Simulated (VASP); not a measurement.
# SmTa3Cl2 in VASP: notebook, part 2 of 2

VASP 6.6.1. The steps go on from the part before.

## 5. Relaxation of cell and atoms, PBE

This run uses another cell than the first one, of 25.89 Å³/atom.

File INCAR:

```
SYSTEM = SmTa3Cl2
PREC = Accurate
ENCUT = 500
EDIFF = 1E-7
ISMEAR = 0
SIGMA = 0.2
LREAL = .False.
LASPH = .True.
NELM = 200
ALGO = Normal
ISIF = 3
LWAVE = .False.
LCHARG = .False.
GGA = PE
IBRION = 2
NSW = 36
EDIFFG = -0.08
GGA_COMPAT = .False.
NELMIN = 4
LMAXMIX = 6
```

File KPOINTS:

```
Automatic mesh
0
Gamma
  4 4 2
  0 0 0
```

File POSCAR:

```
SmTa3Cl2
1.0
    4.1811307000     -2.4098626700      0.0000000000
    4.1811307000      2.4098626700      0.0000000000
   -0.0135025300      0.0000000000      7.7070487600
Sm Ta Cl
1 3 2
Direct
    0.0000000000      0.0000000000      0.0000000000
    0.3317960200      0.3317960200      0.6457243600
    0.6682039800      0.6682039800      0.3542756400
    0.0000000000      0.0000000000      0.5000000000
    0.3340354600      0.3340354600      0.2553434100
    0.6659645400      0.6659645400      0.7446565900
```

Potentials or basis: VASP PAW PBE potentials, release 64 (Sm_3, Ta_pv, Cl), 4f in core.

Command:

```
cat potpaw_PBE.64/Sm_3/POTCAR potpaw_PBE.64/Ta_pv/POTCAR potpaw_PBE.64/Cl/POTCAR > POTCAR
mpirun -np 1 vasp_std > vasp.out
```

OUTCAR:

```text
SYSTEM = SmTa3Cl2
   PREC = Accurate
   ENCUT = 500
   EDIFF = 1E-7
   ISMEAR = 0
   LREAL = .False.
   LASPH = .True.
   NELM = 200
   ISIF = 3
   GGA = PE
   IBRION = 2
   NSW = 36
   EDIFFG = -0.08
   NELMIN = 4

 ion  position               nearest neighbor table
   1  0.000  0.000  0.000-
   2  0.332  0.332  0.646-   6 2.88   6 2.88   6 2.90   4 2.99   5 3.01   4 3.01   4 3.01   3 3.57
                             3 3.57   3 3.60
   3  0.668  0.668  0.354-   5 2.88   5 2.88   5 2.90   4 2.99   6 3.01   4 3.01   4 3.01   2 3.57
                             2 3.57   2 3.60
   4  0.000  0.000  0.500-   2 2.99   3 2.99   3 3.01   3 3.01   2 3.01   2 3.01
   5  0.334  0.334  0.255-   3 2.88   3 2.88   3 2.90   2 3.01
   6  0.666  0.666  0.745-   2 2.88   2 2.88   2 2.90   3 3.01

  LATTYP: Found a base centered monoclinic cell.
 ALAT       =     8.3622614000
 B/A-ratio  =     0.5763662614
 C/A-ratio  =     0.9216478916
 COS(beta)  =    -0.0017519688

  Lattice vectors:

 A1 = (   4.1811307000,  -2.4098626700,   0.0000000000)
 A2 = (   4.1811307000,   2.4098626700,   0.0000000000)
 A3 = (  -0.0135025300,   0.0000000000,   7.7070487600)

Analysis of symmetry for initial positions (statically):
=====================================================================
 Subroutine PRICEL returns:
 Original cell was already a primitive cell.

 Routine SETGRP: Setting up the symmetry group for a
 base centered monoclinic supercell.

 Subroutine GETGRP returns: Found  4 space group operations
 (whereof  4 operations were pure point group operations)
 out of a pool of  4 trial point group operations.
[... 274 lines left out ...]
  ---------------------------------------------------
  free  energy   TOTEN  =       -40.9408129412 eV

  energy  without entropy=      -40.8180179451  energy(sigma->0) =      -40.87941544

 E-fermi :   4.3239     XC(G=0): -10.3671

 val. band max:        4.3230811581   @ k =   0.5000   0.2500   0.5000
 cond. band min:       4.3294193512   @ k =   0.2500   0.2500   0.0000
 fundamental gap:      0.0063381930
 Fermi energy:         4.3239246645

 k-point     1 :       0.0000    0.0000    0.0000
  band No.  band energies     occupation
      1     -37.8229      2.00000
      2     -30.4141      2.00000
      3     -30.4062      2.00000
      4     -30.1750      2.00000
      5     -30.1563      2.00000
      6     -30.1353      2.00000
[... 507 lines left out ...]
     33       5.7062      0.00000
     34       6.0617      0.00000

[... ionic steps 4 to 26 ...]

--------------------------------------- Ionic step       27  -------------------------------------------

 number of electron      58.0000004 magnetization

------------------------ aborting loop because EDIFF is reached ----------------------------------------
[... 75 lines left out ...]
--------------------------------------- Ionic step       29  -------------------------------------------

 number of electron      58.0000005 magnetization

 Free energy of the ion-electron system (eV)
  ---------------------------------------------------
  ext. energy  EPLUGINS =         0.00000000
  ---------------------------------------------------
  free energy    TOTEN  =       -45.22304848 eV

  energy without entropy =      -45.12159281  energy(sigma->0) =      -45.17232064

 E-fermi :   4.9079     XC(G=0): -10.7139

 val. band max:        4.9045986080   @ k =   0.0000   0.0000   0.0000
 cond. band min:       4.9136809220   @ k =   0.2500   0.2500   0.5000
 fundamental gap:      0.0090823140
 Fermi energy:         4.9078502631

 k-point     1 :       0.0000    0.0000    0.0000
  band No.  band energies     occupation
      1     -37.0765      2.00000
      2     -29.6691      2.00000
      3     -29.6087      2.00000
      4     -29.4870      2.00000
      5     -29.4832      2.00000
      6     -29.4734      2.00000
[... 540 lines left out ...]
  FREE ENERGIE OF THE ION-ELECTRON SYSTEM (eV)
  ---------------------------------------------------
  free  energy   TOTEN  =       -45.2230484769 eV

  energy  without entropy=      -45.1215928090  energy(sigma->0) =      -45.17232064

 reached required accuracy - stopping structural energy minimisation
```

CONTCAR:

```text
SmTa3Cl2
   1.00000000000000
     4.2074618527490113   -2.4285448254702708    0.0042370365416837
     4.2074618527490113    2.4285448254702708    0.0042370365416837
    -0.0101991435655734    0.0000000000000000    6.5252303735009303
  Sm              Ta              Cl
     1     3     2
Direct
     0.0000000000000000    0.0000000000000000    0.0000000000000000
     0.3330969745087640    0.3330969745087640    0.5529179578074981
     0.6669030254912360    0.6669030254912360    0.4470820421925020
     0.0000000000000000    0.0000000000000000    0.5000000000000000
     0.3336496578550620    0.3336496578550620    0.9293188117415441
     0.6663503421449380    0.6663503421449380    0.0706811882584559

  0.00000000E+00  0.00000000E+00  0.00000000E+00
  0.00000000E+00  0.00000000E+00  0.00000000E+00
  0.00000000E+00  0.00000000E+00  0.00000000E+00
  0.00000000E+00  0.00000000E+00  0.00000000E+00
  0.00000000E+00  0.00000000E+00  0.00000000E+00
  0.00000000E+00  0.00000000E+00  0.00000000E+00
```

It took 18 min on 1 thread of Intel Xeon 6975P-C (Granite Rapids), shared host; peak memory 0.31 GiB.

Results:

| Quantity | Value |
| --- | --- |
| Free energy | -45.2230 eV |
| Relaxed volume | 22.22 Å³/atom |
| Relaxed cell | a = 4.858 Å, b = 4.858 Å, c = 6.525 Å, α = 90.03°, β = 90.03°, γ = 59.99° |
| Space group after relaxing (to 0.1 Å) | P-3m1 (No. 164) |
| Energy gained by relaxing | 962.7 meV/atom |
| Ionic steps | 29 |
| Pressure after relaxing | 0.2 GPa |
| Largest force after relaxing | 0.056 eV/Å |
| Band gap on the k mesh | zero (bands 29 and 30 overlap by 1.01 eV) |

Forces in eV/Å, atoms in the order of the input:
```
Sm   0.000  0.000  0.000
Ta   0.026  0.000 -0.049
Ta  -0.026  0.000  0.049
Ta   0.000  0.000  0.000
Cl  -0.032  0.000 -0.014
Cl   0.032  0.000  0.014
```

The path:
| step | energy change (eV) | largest force (eV/Å) | pressure (GPa) | volume (Å³) |
| --- | --- | --- | --- | --- |
| 1 | 0.0000 | 1.5592 | -12.25 | 155.31 |
| 2 | -1.1444 | 2.0538 | 11.46 | 114.93 |
| 3 | -1.4937 | 1.8374 | 0.81 | 126.02 |
| 4 | -1.8147 | 1.7692 | 1.33 | 125.18 |
| 5 | -2.5564 | 1.1862 | 3.37 | 122.64 |
| 6 | -3.0343 | 0.3519 | 11.47 | 117.60 |
| 7 | -3.2040 | 0.3571 | 9.49 | 119.73 |
| 8 | -3.6006 | 0.3890 | 4.17 | 126.26 |
| 9 | -3.9065 | 0.6402 | -4.35 | 139.98 |
| 10 | -4.0402 | 0.7577 | -4.74 | 140.93 |
| 11 | -4.5598 | 1.1490 | -6.40 | 143.71 |
| 12 | -5.0898 | 1.3552 | -7.90 | 149.08 |
| 13 | -5.0723 | 1.0237 | -8.08 | 146.30 |
| 14 | -5.2196 | 0.5055 | -8.45 | 147.70 |
| 15 | -5.4004 | 1.0829 | -6.03 | 144.23 |
| 16 | -5.4057 | 1.2391 | -5.49 | 143.59 |
| 17 | -5.5693 | 0.9658 | -3.99 | 140.74 |
| 18 | -5.7210 | 0.5232 | -0.44 | 135.44 |
| 19 | -5.7241 | 0.4718 | 0.31 | 134.51 |
| 20 | -5.7241 | 0.4805 | 0.16 | 134.69 |
| 21 | -5.7305 | 0.4374 | 0.04 | 134.76 |
| 22 | -5.7457 | 0.2978 | -0.29 | 134.97 |
| 23 | -5.7563 | 0.2438 | -0.82 | 135.40 |
| 24 | -5.7631 | 0.1864 | -0.41 | 134.67 |
| 25 | -5.7662 | 0.2248 | 0.10 | 133.80 |
| 26 | -5.7704 | 0.1888 | -0.02 | 133.83 |
| 27 | -5.7730 | 0.1829 | -0.20 | 133.87 |
| 28 | -5.7755 | 0.0990 | 0.01 | 133.56 |
| 29 | -5.7760 | 0.0559 | 0.16 | 133.35 |

Final structure:
```
Sm Ta Cl
1.0
     4.20746   -2.42854    0.00424
     4.20746    2.42854    0.00424
    -0.01020    0.00000    6.52523
Sm Ta Cl
1 3 2
Direct
  0.00000 0.00000 0.00000
  0.33310 0.33310 0.55292
  0.66690 0.66690 0.44708
  0.00000 0.00000 0.50000
  0.33365 0.33365 0.92932
  0.66635 0.66635 0.07068
```

Levels at points of the mesh, in eV from the Fermi level:
| k point | band 26 | band 27 | band 28 | band 29 | band 30 | band 31 | band 32 | band 33 |
| --- | --- | --- | --- | --- | --- | --- | --- | --- |
| (0.00, 0.00, 0.00) | -1.00 | -1.00 | -0.46 | 0.00 | 0.00 | 1.04 | 1.05 | 1.49 |
| (0.50, 0.00, 0.00) | -1.78 | -0.89 | -0.88 | -0.75 | -0.74 | 1.64 | 1.87 | 2.04 |
| (0.50, 0.50, 0.00) | -1.78 | -0.90 | -0.87 | -0.74 | -0.74 | 1.65 | 1.87 | 2.04 |
| (0.00, 0.00, 0.50) | -1.04 | -1.04 | 0.26 | 0.26 | 0.36 | 0.36 | 0.37 | 1.83 |
| (0.50, 0.00, 0.50) | -1.24 | -1.19 | -0.83 | -0.74 | 0.37 | 0.56 | 1.57 | 1.77 |
| (0.50, 0.50, 0.50) | -1.24 | -1.19 | -0.84 | -0.73 | 0.37 | 0.56 | 1.57 | 1.77 |

Caveat: the k points lie up to 0.48 Å⁻¹ apart in the final cell, too coarse for converged energies and pressures of a metal; a cell axis changed by over 15 % at a fixed basis, so the end point is rough; spin-orbit coupling is left out, which moves the levels of the heavy elements; the 4f electrons are frozen in the core, so they carry no moment and show no levels; the run has no spin polarisation; the relaxation stopped at a loose force limit of 0.08 eV/Å, so its end isn't a converged minimum. Spin polarisation is off, so any magnetic state and its effect on volume and gap are missing.

## 6. Summary

| task | cell | k mesh | smearing | gap on the mesh (eV) | pressure (GPa) | relaxed volume (Å³/atom) | largest force (eV/Å) |
| --- | --- | --- | --- | --- | --- | --- | --- |
| relaxation of cell and atoms | relaxed from a = 4.868, b = 4.868, c = 6.513 Å, angles 90.0, 90.0, 120.0°, 6 atoms, atomic positions A | 6 × 6 × 6 | gaussian 0.1 eV | none | 0.0 | 22.28 | - |
| relaxation of cell and atoms | relaxed from a = 4.855, b = 4.855, c = 6.565 Å, angles 90.0, 90.0, 120.0°, 6 atoms, atomic positions B | 6 × 6 × 6 | gaussian 0.1 eV | none | 0.0 | 22.28 | 0.01 |
| single point | a = 4.855, b = 4.855, c = 6.565 Å, angles 90.0, 90.0, 120.0°, 6 atoms, atomic positions B | 12 × 12 × 4 | gaussian 0.1 eV | none | 0.1 | - | 0.01 |
| relaxation of cell and atoms | relaxed from a = 4.826, b = 4.826, c = 7.707 Å, angles 90.1, 90.1, 59.9°, 6 atoms, atomic positions C | 4 × 4 × 2 | gaussian 0.2 eV | none | 0.2 | 22.22 | 0.06 |

Alike in all rows: level PBE; potentials or basis VASP PAW PBE potentials, release 64 (Sm_3, Ta_pv, Cl), 4f in core; no spin polarisation; cutoff (eV) 500.

Caveats: some runs use coarse meshes; spin-orbit coupling is left out, which moves the levels of the heavy elements; the 4f electrons are frozen in the core, so they carry no moment and show no levels; the run has no spin polarisation; a cell axis changed by over 15 % at a fixed basis, so the end point is rough (at least some runs); the relaxation stopped at a loose force limit of 0.08 eV/Å, so its end isn't a converged minimum (at least some runs).

Absolute energies hang on the potentials; compare differences alone.

The gap in the log of VASP goes by the Fermi energy; the results here count the filled bands.